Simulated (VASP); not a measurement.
**MnS: single point with r2SCAN**

MnS:

```
Mn S
1.0
     0.00000    2.61005    2.61005
     2.61005    0.00000    2.61005
     2.61005    2.61005    0.00000
Mn S
1 1
Direct
  0.00000 0.00000 0.00000
  0.50000 0.50000 0.50000
```

```yaml
Program: VASP 6.6.1
Task: single point
Functional: r2SCAN
Potentials_or_basis: VASP PAW PBE potentials, release 64 (Mn_pv, S)
Cutoff: 520 eV
k_mesh: 12 × 12 × 12
Occupations: gaussian, width 0.05 eV
Spin: no spin polarisation
```

| Quantity | Value |
| --- | --- |
| Pressure | -21.8 GPa |

Levels at points of the mesh, in eV from the Fermi level:
```tsv
k point	band 7	band 8	band 9	band 10	band 11	band 12	band 13	band 14
(0.00, 0.00, 0.00)	-1.58	-0.88	-0.88	-0.88	-0.11	-0.11	3.38	10.04
(0.50, 0.00, 0.00)	-3.46	-0.16	-0.16	0.06	2.68	2.68	4.21	6.88
(0.50, 0.50, 0.00)	-3.08	-1.59	-0.04	-0.04	0.25	1.08	2.64	7.13
```

Run time: 85 s on 1 thread of AMD EPYC 9R45 96-Core Processor (Zen 5), with other jobs on the host, peak memory 0.16 GiB.

Caveat: the PAW data sets were made with another functional, which shifts forces and pressure a little; the run has no spin polarisation; semilocal functionals often make such compounds metallic where correlation or magnetic order opens a gap, which also shifts bond lengths. With open d or f shells a metallic result of r2SCAN can be an artefact of self-interaction; +U or a hybrid may open a gap.
